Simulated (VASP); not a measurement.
A run of VASP 6.6.1:

INCAR

```
SYSTEM = GaSi15HC16
ALGO = Normal
EDIFF = 1E-7
EDIFFG = -0.03
ENCUT = 520
GGA = PE
GGA_COMPAT = .FALSE.
IBRION = 2
ISIF = 2
ISMEAR = 0
LASPH = .TRUE.
LCHARG = .FALSE.
LREAL = Auto
LWAVE = .FALSE.
NELM = 120
NELMIN = 4
NSW = 100
PREC = Accurate
SIGMA = 0.01
```

File KPOINTS:

```
Automatic mesh
0
Gamma
  1 1 1
  0.25 0.25 0.25
```

File POSCAR:

```
GaSi15HC16
1.0
    6.1879230200      0.0000000600      0.0000000000
   -3.0939615600      5.3588985100      0.0000000000
    0.0000000000      0.0000000000     10.1287833700
Si Ga C H
15 1 16 1
Direct
    0.3333333300      0.1666666700      0.9378448600
    0.0000000000      0.0000000000      0.6879001300
    0.0000000000      0.0000000000      0.1879001300
    0.3333333300      0.6666666700      0.9378448600
    0.1666666700      0.8333333300      0.4378448600
    0.0000000000      0.5000000000      0.6879001300
    0.0000000000      0.5000000000      0.1879001300
    0.8333333300      0.1666666700      0.9378448600
    0.6666666700      0.3333333300      0.4378448600
    0.5000000000      0.0000000000      0.6879001300
    0.5000000000      0.0000000000      0.1879001300
    0.8333333300      0.6666666700      0.9378448600
    0.6666666700      0.8333333300      0.4378448600
    0.5000000000      0.5000000000      0.6879001300
    0.5000000000      0.5000000000      0.1879001300
    0.1666666700      0.3333333300      0.4378448600
    0.3333333300      0.1666666700      0.7498071200
    0.1666666700      0.3333333300      0.2498071200
    0.0000000000      0.0000000000      0.5004468900
    0.0000000000      0.0000000000      0.0004468900
    0.3333333300      0.6666666700      0.7498071200
    0.1666666700      0.8333333300      0.2498071200
    0.0000000000      0.5000000000      0.5004468900
    0.0000000000      0.5000000000      0.0004468900
    0.8333333300      0.1666666700      0.7498071200
    0.6666666700      0.3333333300      0.2498071200
    0.5000000000      0.0000000000      0.5004468900
    0.5000000000      0.0000000000      0.0004468900
    0.8333333300      0.6666666700      0.7498071200
    0.6666666700      0.8333333300      0.2498071200
    0.5000000000      0.5000000000      0.5004468900
    0.5000000000      0.5000000000      0.0004468900
    0.9027100000      0.8054200000      0.5370130000
```

Potentials or basis: VASP PAW PBE potentials, release 64 (Si, Ga_d, C, H).

Command:

```bash
$ cat potpaw_PBE.64/Si/POTCAR potpaw_PBE.64/Ga_d/POTCAR potpaw_PBE.64/C/POTCAR potpaw_PBE.64/H/POTCAR > POTCAR
$ mpirun -np 1 vasp_std > vasp.out
```

Hardware: 1 thread of Oxide Virtual Turin-like Processor, on a shared host.

**Question.** How long does it take, and how much memory?

**Answer.** It took 48 min on 1 thread of Oxide Virtual Turin-like Processor, with other jobs on the host, peak memory 0.48 GiB. Counts: scf iterations 159, k points 3, ion steps 20.
